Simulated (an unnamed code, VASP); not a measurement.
## SnO in VASP and in the unnamed code

The input INCAR:

```
  ALGO = Normal
  EDIFF = 1E-6
  ENCUT = 520
  GGA = PS
  ISIF = 2
  ISMEAR = 0
  LASPH = True
  LCHARG = False
  LREAL = False
  LWAVE = False
  NBANDS = 28
  NELM = 80
  PREC = Accurate
  SIGMA = 0.05
```

File KPOINTS:

```
k-points
0
Gamma
  8 6 8
```

The input POSCAR:

```
SnO
1.0
    3.3156061815      0.0000000000      0.0000000000
    0.0000000000      5.7049851891      0.0000000000
    0.0000000000      0.0000000000      3.8941648049
Sn O
2 2
Direct
    0.0000000000      0.2337892808      0.5261742991
    0.5000000000      0.7662107192      0.0261742991
   -0.0284283865      0.9018783326      0.7238267009
    0.5000000000      0.1146435918      0.2238267009
```

Input for the unnamed code:

```yaml
crystal:
  lattice:
    - [3.3156061815, 0.0, 0.0]
    - [0.0, 5.7049851891, 0.0]
    - [0.0, 0.0, 3.8941648049]
  atoms:
    - { symbol: Sn, position: [0.0, 0.2337892808, 0.5261742991] }
    - { symbol: Sn, position: [0.5, 0.7662107192, 0.0261742991] }
    - { symbol: O, position: [-0.0284283865, 0.9018783326, 0.7238267009] }
    - { symbol: O, position: [0.5, 0.1146435918, 0.2238267009] }
basis:
  ecutwfc: 420
kpoints:
  mp_grid: { grid: [8, 6, 8] }
hamiltonian:
  xc: pbesol
scf:
  occupations: { method: gaussian, width: 0.05 }
output:
  forces: true
  stress: true
  eigenvalues: true
```

Alike in both runs: task single point; functional PBEsol; k mesh 8 × 6 × 8; occupations gaussian, width 0.05 eV; no spin polarisation.

|  | VASP | unnamed code |
| --- | --- | --- |
| version | VASP 6.6.1 | unnamed code |
| potentials or method | VASP PAW PBE potentials, release 64 (Sn_d, O) | scalar-relativistic, plane waves, PAW |
| plane-wave cutoff (eV) | 520 | 420 |
| valence electrons in the cell | 40 | 40 |

```csv
,VASP,unnamed code,unnamed code less VASP
gap on the k mesh at the Fermi level (eV),1.16,1.17,+0.010
least direct gap on the mesh (eV),1.90,1.91,+0.010
pressure (GPa),1.0,0.7,-0.22
"traceless stress, the component that is largest in VASP (GPa)",1.29,1.18,-0.101
rms of the force components (eV/Å),0.436,0.429,-0.0072
```

VASP's potentials were made for PBE, not for PBEsol. Atom by atom the forces differ by 0.037 eV/Å (rms over components). The functional is the same, so the differences come from potentials, cutoffs and numerics.
